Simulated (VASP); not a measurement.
Input of a VASP 6.6.1 run:

Contents of INCAR:

```
PREC = Accurate
ENCUT = 520
EDIFF = 1E-6
ISMEAR = 0
SIGMA = 0.1
LREAL = F
LASPH = T
NELM = 120
ALGO = Normal
ISIF = 2
LWAVE = F
LCHARG = F
GGA = PE
NBANDS = 16
GGA_COMPAT = F
```

Contents of KPOINTS:

```
regular mesh
0
Gamma
  6 6 6
```

Contents of POSCAR:

```
Mg
1.0
    0.0000000000      4.6437260000      4.6437260000
    4.6437260000      0.0000000000      4.6437260000
    4.6437260000      4.6437260000      0.0000000000
Mg
7
Direct
    0.5000000000      0.5000000000      0.5000000000
    0.0000000000      0.0000000000      0.5000000000
    0.5000000000      0.0000000000      0.5000000000
    0.0000000000      0.5000000000      0.5000000000
    0.5000000000      0.5000000000      0.0000000000
    0.0000000000      0.5000000000      0.0000000000
    0.5000000000      0.0000000000      0.0000000000
```

Potentials or basis: VASP PAW PBE potentials, release 64 (Mg).

Launch:

```bash
$ cat potpaw_PBE.64/Mg/POTCAR > POTCAR
$ mpirun -np 1 vasp_std > vasp.out
```

Problem. Estimate the band gap on the k mesh.

Solution. Zero (bands 7 and 8 overlap by 2.68 eV).

Problem. What does it give for the pressure?

Solution. -2.8 GPa.

Timing: the PBE single point behind this (7 atoms in its input) took 54 s (wall time) on one MPI rank of Intel Xeon Platinum 8259CL (Skylake/Cascade Lake). The host was shared with other jobs.
